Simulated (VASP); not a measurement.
# Ba2CdB2 (Cmmm) in VASP: notebook

Ba2CdB2 is run at these levels: PBE; tasks: single point.

All numbers are computed with VASP 6.6.1; they aren't measurements. Logs are shortened: lines on timing, memory, paths and dates and some standing lists are left out, and cuts for length are marked.

## 1. The cell of the first run

Symmetry: Cmmm, No. 65, orthorhombic system. Conventional cell: a = 6.452 Å, b = 7.555 Å, c = 5.264 Å, α = 90.00°, β = 90.00°, γ = 90.00°. Within 3.5 Å of Ba (site symmetry mmm) lie 2 Cd at 2.63 Å and 4 B at 3.07 Å. Ba (site symmetry mmm) has 2 B at 2.19 Å within 2.9 Å. Cd (site symmetry mmm) has 2 B at 1.59 Å within 2.1 Å. Within 2.1 Å of B (site symmetry m2m) lie 1 Cd at 1.59 Å.

The cell was generated, and may not be a known phase.

## 2. Single point, PBE

File INCAR:

```
PREC = Accurate
ENCUT = 520
EDIFF = 1E-6
ISMEAR = 0
SIGMA = 0.1
LREAL = False
LASPH = True
NELM = 60
ALGO = Fast
ISIF = 2
LWAVE = False
LCHARG = False
GGA = PE
NBANDS = 27
```

File KPOINTS:

```
Automatic mesh
0
Gamma
  4 4 4
```

File POSCAR:

```
Ba2CdB2
1.0
    3.2257548400     -3.7773138000      0.0000000000
    3.2257548400      3.7773138000      0.0000000000
    0.0000000000      0.0000000000      5.2636321100
Ba Cd B
2 1 2
Direct
    0.5000000000      0.5000000000      0.0000000000
    0.0000000000      0.0000000000      0.5000000000
    0.5000000000      0.5000000000      0.5000000000
    0.2900963500      0.7099036500      0.5000000000
    0.7099036500      0.2900963500      0.5000000000
```

Potentials or basis: VASP PAW PBE potentials, release 64 (Ba_sv, Cd, B).

Launch:

```console
cat potpaw_PBE.64/Ba_sv/POTCAR potpaw_PBE.64/Cd/POTCAR potpaw_PBE.64/B/POTCAR > POTCAR
mpirun -np 1 vasp_std > vasp.out
```

OUTCAR:

```text
PREC = Accurate
   ENCUT = 520
   EDIFF = 1E-6
   ISMEAR = 0
   LREAL = False
   LASPH = True
   NELM = 60
   ISIF = 2
   GGA = PE

 ion  position               nearest neighbor table
   1  0.500  0.500  0.000-   3 2.63   3 2.63   5 3.07   4 3.07   4 3.07   5 3.07   2 4.16   2 4.16
                             2 4.16   2 4.16   2 4.60   2 4.60   2 4.60   2 4.60
   2  0.000  0.000  0.500-   4 2.19   5 2.19   3 3.23   3 3.23   3 3.78   3 3.78   1 4.16   1 4.16
                             1 4.16   1 4.16   1 4.60   1 4.60   1 4.60   1 4.60
   3  0.500  0.500  0.500-   4 1.59   5 1.59   1 2.63   1 2.63   2 3.23   2 3.23   2 3.78   2 3.78

   4  0.290  0.710  0.500-   3 1.59   2 2.19   1 3.07   1 3.07
   5  0.710  0.290  0.500-   3 1.59   2 2.19   1 3.07   1 3.07

  LATTYP: Found a base centered orthorhombic cell.
 ALAT       =     6.4515096800
 B/A-ratio  =     1.1709860133
 C/A-ratio  =     0.8158760307

  Lattice vectors:

 A1 = (   3.2257548400,  -3.7773138000,   0.0000000000)
 A2 = (   3.2257548400,   3.7773138000,   0.0000000000)
 A3 = (   0.0000000000,   0.0000000000,   5.2636321100)

Analysis of symmetry for initial positions (statically):
=====================================================================
 Subroutine PRICEL returns:
 Original cell was already a primitive cell.

 Routine SETGRP: Setting up the symmetry group for a
 base centered orthorhombic supercell.

 Subroutine GETGRP returns: Found  8 space group operations
 (whereof  8 operations were pure point group operations)
 out of a pool of  8 trial point group operations.

The static configuration has the point symmetry D_2h.

Analysis of symmetry for dynamics (positions and initial velocities):
=====================================================================
 Subroutine PRICEL returns:
 Original cell was already a primitive cell.

 Routine SETGRP: Setting up the symmetry group for a
 base centered orthorhombic supercell.

 Subroutine GETGRP returns: Found  8 space group operations
 (whereof  8 operations were pure point group operations)
 out of a pool of  8 trial point group operations.

The dynamic configuration has the point symmetry D_2h.

 Subroutine INISYM returns: Found  8 space group operations
 (whereof  8 operations are pure point group operations),
 and found     1 'primitive' translations

----------------------------------------------------------------------------------------

                                     Primitive cell

  volume of cell :     128.2714

[... 93 lines left out ...]
   NSW    =      0    number of steps for IOM
   IBRION =     -1    ionic relax: 0-MD 1-quasi-New 2-CG
   NFREE  =      0    steps in history (QN), initial steepest desc. (CG)
   ISIF   =      2    stress and relaxation
   ISYM   =      2    0-nonsym 1-usesym 2-fastsym
   POTIM  = 0.5000    time-step for ionic-motion
   TEBEG  =    0.0;   TEEND  =   0.0 temperature during run
   PSTRESS=    0.0 pullay stress
   NELECT =      38.0000    total number of electrons
   NUPDOWN=      -1.0000    fix difference up-down
   EMIN   =  10.00;   EMAX   =-10.00  energy-range for DOS
   EFERMI =   0.00;   METHOD = LEGACY
   ISMEAR =     0;   SIGMA  =   0.10  broadening in eV -4-tet -1-fermi 0-gaus
   EFERMI_NEDOS =   21; number of points for ismear=-14 and -15
   IALGO  =     68    algorithm
   IMIX   =      4    mixing-type and parameters
     AMIX     =   0.40;   BMIX     =  1.00
     AMIX_MAG =   1.60;   BMIX_MAG =  1.00
  volume/ion in A,a.u.               =      25.65       173.12
  Fermi-wavevector in a.u.,A,eV,Ry     =   1.091338  2.062330 16.204800  1.191019
  Thomas-Fermi vector in A             =   2.227581
   LORBIT       =      0    0 simple, 1 ext, 2 COOP (PROOUT), +10 PAW based schemes
   GGA     = PE    functional components
   LHFCALC =     F    Hartree Fock is set to
   AEXX    =    0.0000 exact exchange contribution
   IVDW    =     0    specifies the selected vdW correction
   LEPSILON=     F    determine dielectric tensor
   LRPA    =     F    only Hartree local field effects (RPA)
 non-spin polarized calculation
 RMM-DIIS sequential band-by-band and
 Gauss-broadening in eV      SIGMA  =   0.10
  energy-cutoff  :      520.00
  volume of cell :      128.27
 maximum number of plane-waves:      3476
 NGX is ok and might be reduce to    40

 number of electron      38.0000004 magnetization

 Free energy of the ion-electron system (eV)
  ---------------------------------------------------
  ext. energy  EPLUGINS =         0.00000000
  ---------------------------------------------------
  free energy    TOTEN  =        -0.46812143 eV

  energy without entropy =       -0.44141231  energy(sigma->0) =       -0.45476687

 E-fermi :   2.9160     XC(G=0):  -8.9539

 val. band max:        2.9149594286   @ k =   0.2500   0.0000   0.2500
 cond. band min:       2.9234496233   @ k =   0.2500   0.2500   0.0000
 fundamental gap:      0.0084901947
 Fermi energy:         2.9160306188

 k-point     1 :       0.0000    0.0000    0.0000
  band No.  band energies     occupation
      1     -25.5688      2.00000
      2     -24.6035      2.00000
      3     -11.8898      2.00000
      4     -11.4623      2.00000
      5     -11.0931      2.00000
      6     -10.8624      2.00000
[... 619 lines left out ...]
     26       6.9720      0.00000
     27       7.3326      0.00000

------------------------ aborting loop because EDIFF is reached ----------------------------------------

  FORCE on cell =-STRESS in cart. coord.  units (eV):
  Direction    XX          YY          ZZ          XY          YZ          ZX
  --------------------------------------------------------------------------------------
  -------------------------------------------------------------------------------------
  Total        4.3101282     76.7722505     26.2603761      0.0000000      0.0000000      0.0000000
  in kB       53.8357566    958.9255893    328.0058414      0.0000000      0.0000000      0.0000000
  external PRESSURE =     446.9223958 kB  Pullay stress =       0.0000000 kB

 VOLUME and BASIS-vectors are now :
 -----------------------------------------------------------------------------
  energy-cutoff  :      520.00
  volume of cell :      128.27
      direct lattice vectors                 reciprocal lattice vectors
     3.225754840 -3.777313800  0.000000000     0.155002480 -0.132369198  0.000000000
     3.225754840  3.777313800  0.000000000     0.155002480  0.132369198  0.000000000
     0.000000000  0.000000000  5.263632110     0.000000000  0.000000000  0.189982882

 POSITION                                       TOTAL-FORCE (eV/Angst)
 -----------------------------------------------------------------------------------
      3.22575      0.00000      0.00000         0.000000      0.000000      0.000000
      0.00000      0.00000      2.63182        -0.000000      0.000000      0.000000
      3.22575      0.00000      2.63182        -0.000000      0.000000      0.000000
      3.22575      1.58574      2.63182        -0.000000     17.584269      0.000000
      3.22575     -1.58574      2.63182        -0.000000    -17.584269      0.000000
 -----------------------------------------------------------------------------------
    total drift:                               -0.000000     -0.000000     -0.000000

  FREE ENERGIE OF THE ION-ELECTRON SYSTEM (eV)
  ---------------------------------------------------
  free  energy   TOTEN  =        -0.4681214321 eV

  energy  without entropy=       -0.4414123117  energy(sigma->0) =       -0.45476687
```

stdout:

```text
POSCAR found type information on POSCAR BaCdB
 POSCAR found :  3 types and       5 ions
 scaLAPACK will be used
 LDA part: xc-table for (Slater+PW92), standard interpolation
 POSCAR, INCAR and KPOINTS ok, starting setup
 FFT: planning ... GRIDC
 FFT: planning ... GRID_SOFT
 FFT: planning ... GRID
 WAVECAR not read
 entering main loop
```

Wall time 2.5 min (1 thread of Oxide Virtual Turin-like, shared host); peak memory 0.24 GiB.

What came out:

```yaml
Free_energy: -0.4681 eV
Pressure: 44.7 GPa
Largest_force: 17.584 eV/Å
Band_gap_on_the_k_mesh: zero (bands 19 and 20 overlap by 0.67 eV)
```

Forces on the atoms (eV/Å):
```
Ba    0.000   0.000   0.000
Ba    0.000   0.000   0.000
Cd    0.000   0.000   0.000
B     0.000  17.584   0.000
B     0.000 -17.584   0.000
```

Caveat: atoms lie so close that the PAW spheres overlap strongly, which falsifies energies and pressures; the stress differs along the axes, from 5 to 96 GPa; spin-orbit coupling is left out, which moves the levels of the heavy elements; forces of over 1 eV/Å act on the atoms, so gaps and moduli don't describe the material at rest.

## 3. Single point, PBE

This run uses another cell than the first one, of 42.29 Å³/atom.

File INCAR:

```
SYSTEM = Ba2CdB2
PREC = Accurate
ENCUT = 520
EDIFF = 1E-6
ISMEAR = 0
SIGMA = 0.1
LREAL = .False.
LASPH = .True.
NELM = 60
ALGO = Fast
ISIF = 2
LWAVE = .False.
LCHARG = .False.
GGA = PE
NBANDS = 27
```

File KPOINTS:

```
Automatic mesh
0
Gamma
  4 4 4
  0 0 0
```

File POSCAR:

```
Ba2CdB2
1.0
    3.2714756390     -4.8990788138      0.0000000000
    3.2714756390      4.8990788138      0.0000000000
    0.0000000000      0.0000000000      6.5960806170
Ba Cd B
2 1 2
Direct
    0.5000000000      0.5000000000      0.0000000000
    0.0000000000      0.0000000000      0.5000000000
    0.5000000000      0.5000000000      0.5000000000
    0.2829886744      0.7170113256      0.5000000000
    0.7170113256      0.2829886744      0.5000000000
```

Potentials or basis: VASP PAW PBE potentials, release 64 (Ba_sv, Cd, B).

Launch:

```console
cat potpaw_PBE.64/Ba_sv/POTCAR potpaw_PBE.64/Cd/POTCAR potpaw_PBE.64/B/POTCAR > POTCAR
mpirun -np 1 vasp_std > vasp.out
```

OUTCAR:

```text
SYSTEM = Ba2CdB2
   PREC = Accurate
   ENCUT = 520
   EDIFF = 1E-6
   ISMEAR = 0
   LREAL = .False.
   LASPH = .True.
   NELM = 60
   ISIF = 2
   GGA = PE

 ion  position               nearest neighbor table
   1  0.500  0.500  0.000-   3 3.30   3 3.30   2 4.65   2 4.65   2 4.65   2 4.65
   2  0.000  0.000  0.500-   4 2.77   5 2.77   3 3.27   3 3.27   1 4.65   1 4.65   1 4.65   1 4.65

   3  0.500  0.500  0.500-   4 2.13   5 2.13   2 3.27   2 3.27   1 3.30   1 3.30
   4  0.283  0.717  0.500-   3 2.13   2 2.77
   5  0.717  0.283  0.500-   3 2.13   2 2.77

  LATTYP: Found a base centered orthorhombic cell.
[... 830 lines left out ...]
  -------------------------------------------------------------------------------------
  Total        0.1958314      0.5262848      0.3194300     -0.0000000      0.0000000      0.0000000
  in kB        1.4839488      3.9880202      2.4205399     -0.0000000      0.0000000      0.0000000
  external PRESSURE =       2.6308363 kB  Pullay stress =       0.0000000 kB

 VOLUME and BASIS-vectors are now :
 -----------------------------------------------------------------------------
  energy-cutoff  :      520.00
  volume of cell :      211.43
      direct lattice vectors                 reciprocal lattice vectors
     3.271475639 -4.899078814  0.000000000     0.152836229 -0.102060003  0.000000000
     3.271475639  4.899078814  0.000000000     0.152836229  0.102060003  0.000000000
     0.000000000  0.000000000  6.596080617     0.000000000  0.000000000  0.151605182

 POSITION                                       TOTAL-FORCE (eV/Angst)
 -----------------------------------------------------------------------------------
      3.27148      0.00000      0.00000         0.000000      0.000000      0.000000
      0.00000      0.00000      3.29804        -0.000000      0.000000      0.000000
      3.27148      0.00000      3.29804         0.000000     -0.000000      0.000000
      3.27148      2.12631      3.29804        -0.000000     -0.008018      0.000000
      3.27148     -2.12631      3.29804        -0.000000      0.008018      0.000000
 -----------------------------------------------------------------------------------
    total drift:                               -0.000000     -0.000000     -0.000000

  FREE ENERGIE OF THE ION-ELECTRON SYSTEM (eV)
  ---------------------------------------------------
  free  energy   TOTEN  =       -11.2511294146 eV

  energy  without entropy=      -11.2184148094  energy(sigma->0) =      -11.23477211
```

Run time: 6.6 min. Hardware: 1 thread of Oxide Virtual Turin-like, shared host; peak memory 0.37 GiB.

Results:

```yaml
Free_energy: -11.2511 eV
Pressure: 0.3 GPa
Largest_force: 0.008 eV/Å
Band_gap_on_the_k_mesh: zero (bands 19 and 20 overlap by 0.61 eV)
```

Forces in eV/Å, atoms in the order of the input:
```
Ba   0.000  0.000  0.000
Ba   0.000  0.000  0.000
Cd   0.000  0.000  0.000
B    0.000 -0.008  0.000
B    0.000  0.008  0.000
```

Levels at points of the mesh, in eV from the Fermi level:
```tsv
k point	band 15	band 16	band 17	band 18	band 19	band 20	band 21	band 22	band 23	band 24
(0.00, 0.00, 0.00)	-4.78	-2.81	-1.00	-0.77	-0.71	0.66	0.66	1.08	1.29	1.71
(0.50, 0.00, 0.00)	-5.69	-1.56	-1.15	-0.65	-0.52	0.11	0.59	0.70	1.63	1.64
(0.50, 0.50, 0.00)	-5.61	-2.45	-1.05	-0.67	-0.13	0.25	0.69	0.81	1.96	2.27
(0.00, 0.00, 0.50)	-4.83	-2.56	-1.91	-0.90	0.23	0.55	0.61	0.88	1.34	1.48
(0.50, 0.00, 0.50)	-5.52	-1.68	-1.27	-1.26	-0.66	0.08	0.48	1.34	1.40	1.52
(0.50, 0.50, 0.50)	-5.65	-2.27	-1.17	-0.98	-0.71	0.27	0.68	1.61	1.87	2.12
```

Caveat: spin-orbit coupling is left out, which moves the levels of the heavy elements.

The gap in the log of VASP goes by the Fermi energy; the results here count the filled bands.